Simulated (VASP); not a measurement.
Input of a VASP 6.6.1 run:

The input INCAR:

```
SYSTEM = Ti
ALGO     = Fast           ! electronic algorithm
EDIFF    = 1E-7           ! SCF threshold, eV
EDIFFG   = -0.01          ! ionic threshold
ENCUT    = 600            ! plane-wave cutoff, eV
GGA      = PE             ! functional
IBRION   = 2              ! ionic algorithm
ISIF     = 3              ! what is computed and relaxed
ISMEAR   = 0              ! smearing method
LASPH    = .True.         ! aspherical terms in the spheres
LCHARG   = .False.        ! write CHGCAR
LREAL    = .False.        ! projectors in reciprocal space
LWAVE    = .False.        ! write WAVECAR
NELM     = 80             ! most SCF steps
NSW      = 100            ! ionic steps
PREC     = Accurate       ! precision mode
SIGMA    = 0.1            ! smearing width, eV
```

The input KPOINTS:

```
k-points
0
Gamma
  21 21 12
  0 0 0
```

The input POSCAR:

```
Ti
1.0
    2.9499978604      0.0000000000      0.0000000000
   -1.4749989302      2.5547730882      0.0000000000
    0.0000000000      0.0000000000      4.6860000000
Ti
2
Direct
    0.3333333333      0.6666666667      0.2500000000
    0.6666666667      0.3333333333      0.7500000000
```

Potentials or basis: VASP PAW PBE potentials, release 64 (Ti_sv).

The run is started by

```bash
$ cat potpaw_PBE.64/Ti_sv/POTCAR > POTCAR
$ mpirun -np 1 vasp_std > vasp.out
```

Problem. Estimate the band gap on the k mesh.

Solution. Zero (bands 12 and 13 overlap by 1.10 eV).

Problem. What does it give for the space group after relaxing (to 0.1 Å)?

Solution. P6_3/mmc (No. 194).

Problem. Estimate the relaxed cell.

Solution. a = 2.937 Å, b = 2.937 Å, c = 4.646 Å, α = 90.00°, β = 90.00°, γ = 120.00°.

Problem. Estimate the relaxed volume.

Solution. 17.35 Å³/atom.

The path:
```csv
step,energy change (eV),largest force (eV/Å),pressure (GPa),volume (Å³)
1,0.0000,0.0000,-2.21,35.32
2,0.0000,0.0000,1.99,34.09
3,-0.0038,0.0000,-0.01,34.72
4,-0.0038,0.0000,-0.06,34.71
5,-0.0029,0.0000,0.89,34.40
6,-0.0038,0.0000,0.12,34.68
7,-0.0038,0.0000,-0.13,34.74
8,-0.0038,0.0000,-0.08,34.72
9,-0.0038,0.0000,-0.07,34.73
10,-0.0038,0.0000,-0.08,34.73
11,-0.0038,0.0000,-0.12,34.72
12,-0.0039,0.0000,-0.06,34.71
```

The PBE cell relaxation behind this (2 atoms in its input) took 27 min of wall time on one MPI rank of Intel Xeon 6975P-C (Granite Rapids). The host was shared, so the time is rough.
